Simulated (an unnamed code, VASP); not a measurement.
WS2: VASP beside the unnamed code

The input INCAR:

```
SYSTEM = WS2
ALGO = Normal
EDIFF = 1E-6
ENCUT = 520
GGA = PS
ISIF = 2
ISMEAR = 0
IVDW = 12
LASPH = .TRUE.
LCHARG = .FALSE.
LREAL = .FALSE.
LWAVE = .FALSE.
NBANDS = 20
NELM = 100
PREC = Accurate
SIGMA = 0.05
```

Contents of KPOINTS:

```
k-points
0
G
  12 12 12
  0 0 0
```

Contents of POSCAR:

```
WS2
1.0
    1.6806715445      0.9703361686      5.0339591125
   -1.6806715445      0.9703361686      5.0339591125
    0.0000000000     -1.9406723373      5.0339591125
W S
1 2
Direct
    0.9993606434      0.9993606434      0.9993606434
    0.7554860797      0.7554860797      0.7554860797
    0.5764532769      0.5764532769      0.5764532769
```

Input for the unnamed code:

```yaml
crystal:
  lattice:
    - [1.6806715445, 0.9703361686, 5.0339591125]
    - [-1.6806715445, 0.9703361686, 5.0339591125]
    - [0.0, -1.9406723373, 5.0339591125]
  atoms:
    - { symbol: W, position: [0.9993606434, 0.9993606434, 0.9993606434] }
    - { symbol: S, position: [0.7554860797, 0.7554860797, 0.7554860797] }
    - { symbol: S, position: [0.5764532769, 0.5764532769, 0.5764532769] }
basis:
  ecutwfc: 420
kpoints:
  mp_grid: { grid: [12, 12, 12] }
hamiltonian:
  xc: pbesol
  dispersion: d3bj
scf:
  occupations: { method: gaussian, width: 0.05 }
output:
  forces: true
  stress: true
  eigenvalues: true
```

Alike in both runs: task single point; functional PBEsol; dispersion D3(BJ); k mesh 12 × 12 × 12; occupations gaussian, width 0.05 eV; no spin polarisation.

|  | VASP | unnamed code |
| --- | --- | --- |
| version | VASP 6.6.1 | unnamed code |
| potentials or method | VASP PAW PBE potentials, release 64 (W_sv, S) | scalar-relativistic, plane waves, PAW |
| plane-wave cutoff (eV) | 520 | 420 |
| valence electrons in the cell | 26 | 26 |

```tsv
	VASP	unnamed code	unnamed code less VASP
gap on the k mesh at the Fermi level (eV)	none	none	-
pressure (GPa)	3.5	3.3	-0.21
traceless stress, the component that is largest in VASP (GPa)	25.66	25.54	-0.124
rms of the force components (eV/Å)	1.084	1.072	-0.0122
```

VASP's potentials were made for PBE, not for PBEsol. Atom by atom the forces differ by 0.012 eV/Å (rms over components). A gap of «none» marks a metal or a gap that the smearing closes.

Spin-orbit coupling is off throughout.

How long it took:

- unnamed code: 15 s of wall time on 1 thread of an AMD EPYC 7R43 (Zen 3), started by `dft run input.yaml --threads 1 --pin off --max-ram 2560MiB --backend cpu --events-out ev --progress --plain --runs-dir out`.

Each run was timed once on a shared host, so it is rough. A run may also have computed things that aren't shown. The unnamed code was a development build. These times show the scale of the cost.
